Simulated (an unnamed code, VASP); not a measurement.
## SrCd: VASP beside the unnamed code

INCAR

```
PREC = Accurate
ENCUT = 520
EDIFF = 1E-8
ISMEAR = -1
SIGMA = 0.08
LREAL = False
LASPH = True
NELM = 100
ALGO = Normal
ISIF = 2
LWAVE = False
LCHARG = False
LEFG = True
NBANDS = 18
```

The input KPOINTS:

```
regular mesh
0
Gamma
  10 10 10
```

The input POSCAR:

```
SrCd
1.0
    3.9212831932      0.0000000000      0.0000000000
    0.0000000000      3.9212831932      0.0000000000
    0.0000000000      0.0000000000      3.9212831932
Sr Cd
1 1
Direct
    0.5000000000      0.5000000000      0.5000000000
    0.0000000000      0.0000000000      0.0000000000
```

Input for the unnamed code:

```yaml
crystal:
  lattice:
    - [3.9212831932, 0.0, 0.0]
    - [0.0, 3.9212831932, 0.0]
    - [0.0, 0.0, 3.9212831932]
  atoms:
    - { symbol: Sr, position: [0.5, 0.5, 0.5] }
    - { symbol: Cd, position: [0.0, 0.0, 0.0] }
kpoints:
  mp_grid: { grid: [10, 10, 10] }
scf:
  occupations: { method: fermi_dirac, width: 0.08 }
hamiltonian:
  xc: lda
  pseudopotentials: { kind: all_electron, datasets: crystal }
output:
  forces: true
  stress: true
  eigenvalues: true
  efg: { contact_densities: true }
```

Change from the starting cell: volume scaled by 0.94, crystal datasets.

Alike in both runs: task electric field gradients; functional LDA; k mesh 10 × 10 × 10; occupations fermi-dirac, width 0.08 eV; no spin polarisation.

|  | VASP | unnamed code |
| --- | --- | --- |
| version | VASP 6.6.1 | unnamed code |
| potentials or method | VASP PAW LDA potentials, release 64 (Sr_sv, Cd), cutoff 520 eV | all-electron PAW with datasets made for the crystal, scalar-relativistic |

|  | VASP | unnamed code | unnamed code less VASP |
| --- | --- | --- | --- |
| pressure (GPa) | -0.3 | -0.4 | -0.14 |

LDA's correlation is that of Perdew and Zunger in VASP and of Perdew and Wang (1992) in the unnamed code. The unnamed code ran all-electron here, and VASP with PAW potentials.

How long it took:

|  | VASP | unnamed code |
| --- | --- | --- |
| wall time | not given | 12 s |
| run on | 1 core | 1 thread |
| processor | virtual AMD Turin | Arm Neoverse N1 |
| launch command | `mpirun -np 1 vasp_std > vasp.out` | `dft run input.yaml --threads 1 --pin off --max-ram 3072MiB --backend cpu --events-out ev --progress --plain --runs-dir out` |

Each time is that of a single run on a shared host, so it is rough. A time includes anything else that the run computed. The unnamed code was a development build. These times show the scale of the cost.
